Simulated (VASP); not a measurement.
Input of a VASP 6.6.1 run:

INCAR

```
SYSTEM = CsI
ALGO = Normal
EDIFF = 1E-6
ENCUT = 500
GGA = PE
GGA_COMPAT = .FALSE.
ISIF = 2
ISMEAR = 1
LASPH = .TRUE.
LCHARG = .FALSE.
LREAL = .FALSE.
LWAVE = .FALSE.
NBANDS = 15
NELM = 120
PREC = Accurate
SIGMA = 0.2
```

KPOINTS

```
k-points
0
G
  4 4 4
  0 0 0
```

Contents of POSCAR:

```
CsI
1.0
    0.0000000000      4.3710249210      4.3710249210
    4.3710249210      0.0000000000      4.3710249210
    4.3710249210      4.3710249210      0.0000000000
Cs I
1 1
Direct
    0.0000000000      0.0000000000      0.0000000000
    0.2500000000      0.2500000000      0.2500000000
```

Potentials or basis: VASP PAW PBE potentials, release 64 (Cs_sv, I).

Launch:

```bash
$ cat potpaw_PBE.64/Cs_sv/POTCAR potpaw_PBE.64/I/POTCAR > POTCAR
$ mpirun -np 1 vasp_std > vasp.out
```

Question: What does it give for the pressure?

Answer: 0.0 GPa.

Question: Estimate the band gap on the k mesh.

Answer: 3.72 eV, indirect (least direct gap 3.85 eV).

Caveat: spin-orbit coupling is left out, which moves the levels of the heavy elements. A k mesh can miss the band edges.

Run time: the PBE single point behind this (2 atoms in its input) took 52 s on one MPI rank of AMD EPYC 7R13. The host was shared with other jobs, which can slow a run.
